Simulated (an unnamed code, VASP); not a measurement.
**Yb: VASP beside the unnamed code**

Contents of INCAR:

```
  PREC = Accurate
  ENCUT = 600
  EDIFF = 1E-7
  ISMEAR = -1
  SIGMA = 0.1
  LREAL = F
  LASPH = T
  NELM = 60
  ALGO = Normal
  ISIF = 3
  LWAVE = F
  LCHARG = F
  GGA = PS
  IBRION = 2
  NSW = 80
  EDIFFG = -0.01
```

The input KPOINTS:

```
regular mesh
0
Gamma
  10 10 10
```

Contents of POSCAR:

```
Yb
1.0
   -2.1771999128      2.1771999128      2.1771999128
    2.1771999128     -2.1771999128      2.1771999128
    2.1771999128      2.1771999128     -2.1771999128
Yb
1
Direct
    0.0000000000      0.0000000000      0.0000000000
```

Input for the unnamed code:

```yaml
crystal:
  lattice:
    - [-2.1771999128, 2.1771999128, 2.1771999128]
    - [2.1771999128, -2.1771999128, 2.1771999128]
    - [2.1771999128, 2.1771999128, -2.1771999128]
  atoms:
    - { symbol: Yb, position: [0.0, 0.0, 0.0] }
hamiltonian:
  xc: pbesol
  pseudopotentials:
    kind: paw
    paw:
      Yb: "pseudopotentials/Yb.paw"
basis:
  ecutwfc: 420
  fft_grid_basis: typed
kpoints:
  mp_grid: { grid: [10, 10, 10], shift: [0, 0, 0] }
magnetization:
  spin_polarized: false
scf:
  occupations: { method: fermi_dirac, width: 0.1 }
relax:
  max_steps: 60
  f_tol: 0.01
  cell: {}
```

Alike in both runs: task relaxation of cell and atoms; functional PBEsol; k mesh 10 × 10 × 10; occupations fermi-dirac, width 0.1 eV; no spin polarisation.

|  | VASP | unnamed code |
| --- | --- | --- |
| version | VASP 6.6.1 | unnamed code |
| potentials or method | VASP PAW PBE potentials, release 64 (Yb), cutoff 600 eV | plane waves (420 eV) with PAW, scalar-relativistic |
| valence electrons in the cell | 24 | 24 |

|  | VASP | unnamed code | unnamed code less VASP |
| --- | --- | --- | --- |
| relaxed volume (Å³/atom) | 31.70 | 31.79 | +0.097 |
| relaxed cell length with the largest relative difference (Å) | 3.453 | 3.457 | +0.0035 |

VASP's potentials were made for PBE, not for PBEsol, and the unnamed code warns of the same on its side.

Neither program's run includes spin-orbit coupling. Noted on VASP's run: the volume moved by over 15 %.

Cost of the runs:

|  | VASP | unnamed code |
| --- | --- | --- |
| wall time | not given | 3.8 s |
| run on | 1 core | 2 threads |
| processor | Intel Xeon Platinum 8259CL (Skylake/Cascade Lake) | Intel Xeon 6975P-C (Granite Rapids) |
| launch command | `mpirun -np 1 vasp_std > vasp.out` | `dft run input.yaml --threads 2 --pin off --max-ram 5120MiB --backend cpu --events-out ev --progress --plain --runs-dir out` |

Each time is that of a single run on a shared host, so it is rough. The unnamed code's time covers its whole relaxation, of 8 steps. The unnamed code was a development build.
